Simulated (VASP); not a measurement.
Set up this calculation in VASP 6.6.1, as the native input.

```yaml
Task: single point
Functional: PBE
Potentials_or_basis: VASP PAW PBE potentials, release 64 (Ba_sv, H)
Cutoff: 500 eV
k_mesh: 10 × 10 × 10
Occupations: gaussian, width 0.03 eV
Spin: no spin polarisation
Dipole_correction: no
Further_INCAR_settings: ALGO = Normal; EDIFF = 1e-06; NBANDS = 15
```

The structure of BaH4 lies in POSCAR:

```
BaH4
1.0
   -1.8441529440      1.8441529440      3.1262497788
    1.8441529440     -1.8441529440      3.1262497788
    1.8441529440      1.8441529440     -3.1262497788
Ba H
1 4
Direct
    0.0000000000      0.0000000000      0.0000000000
    0.7500000000      0.2500000000      0.5000000000
    0.2500000000      0.7500000000      0.5000000000
    0.4172946727      0.4172946727      0.0000000000
    0.5827053273      0.5827053273      0.0000000000
```

These files were run (other wordings do the same):

INCAR

```
SYSTEM = BaH4
PREC     = Accurate       ! precision mode
ENCUT    = 500            ! plane-wave cutoff, eV
EDIFF    = 1E-6           ! SCF threshold, eV
ISMEAR   = 0              ! smearing method
SIGMA    = 0.03           ! smearing width, eV
LREAL    = .False.        ! projectors in reciprocal space
LASPH    = .True.         ! aspherical terms in the spheres
NELM     = 120            ! most SCF steps
ALGO     = Normal         ! electronic algorithm
ISIF     = 2              ! what is computed and relaxed
LWAVE    = .False.        ! write WAVECAR
LCHARG   = .False.        ! write CHGCAR
GGA      = PE             ! functional
NBANDS   = 15             ! bands
GGA_COMPAT= .False.
```

KPOINTS

```
regular mesh
0
Gamma
  10 10 10
  0 0 0
```

Potentials or basis: VASP PAW PBE potentials, release 64 (Ba_sv, H).

The run is started by

```console
$ cat potpaw_PBE.64/Ba_sv/POTCAR potpaw_PBE.64/H/POTCAR > POTCAR
$ mpirun -np 1 vasp_std > vasp.out
```

Results of the run:

```yaml
Pressure: 22.5 GPa
Largest_force: 2.806 eV/Å
Band_gap_on_the_k_mesh: 0.55 eV (least direct gap 0.96 eV)
```

Caveat: the stress differs along the axes, from 19 to 24 GPa; spin-orbit coupling is left out, which moves the levels of the heavy elements; forces of over 1 eV/Å act on the atoms, so gaps and moduli don't describe the material at rest.

It took 34 s on 1 thread of Intel Xeon 8481C (shared host), peak memory 0.21 GiB.
